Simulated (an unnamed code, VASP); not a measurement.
## WSe2 in VASP and in the unnamed code

```
W Se
1.0
     3.22721    0.00000    0.00000
    -1.61361    2.79485    0.00000
     0.00000    0.00000   24.05444
W Se
1 2
Direct
  0.66667 0.33333 0.52673
  0.33333 0.66667 0.59675
  0.33333 0.66667 0.45670
```

Alike in both runs: task single point; functional PBE; dispersion D3(BJ); k mesh 12 × 12 × 1; occupations gaussian, width 0.1 eV; no spin polarisation.

|  | VASP | unnamed code |
| --- | --- | --- |
| version | VASP 6.6.1 | unnamed code |
| potentials or method | VASP PAW PBE potentials, release 64 (W_sv, Se), cutoff 400 eV | scalar-relativistic, plane waves, PAW |
| valence electrons in the cell | 26 | 46 |

The unnamed code gave:

| Property | Result |
| --- | --- |
| gap on the k mesh at the Fermi level (eV) | 1.63 |
| least direct gap on the mesh (eV) | 1.88 |
| rms of the force components (eV/Å) | 0.193 |

What did VASP give for the same quantities?

gap on the k mesh at the Fermi level (eV): 1.64; least direct gap on the mesh (eV): 1.87; rms of the force components (eV/Å): 0.218.

Atom by atom the forces differ by 0.026 eV/Å (rms over components). VASP's potentials hold 26 valence electrons a cell and the unnamed code's 46, so a difference there can come from the potentials and not from the codes.

Spin-orbit coupling is off throughout.

Run times:

|  | VASP | unnamed code |
| --- | --- | --- |
| wall time | not given | 13 s |
| run on | 1 core | 1 thread |
| processor | AMD EPYC 7R43 (Zen 3) | Arm Neoverse V1 |
| launch command | `mpirun -np 1 vasp_std > vasp.out` | `dft run input.yaml --threads 1 --pin off --max-ram 3072MiB --backend cpu --events-out ev --progress --plain --runs-dir out` |

Each run was timed once on a host shared with other jobs, which can slow it. A time includes anything else that the run computed. The unnamed code was a development build. These times show the scale of the cost.
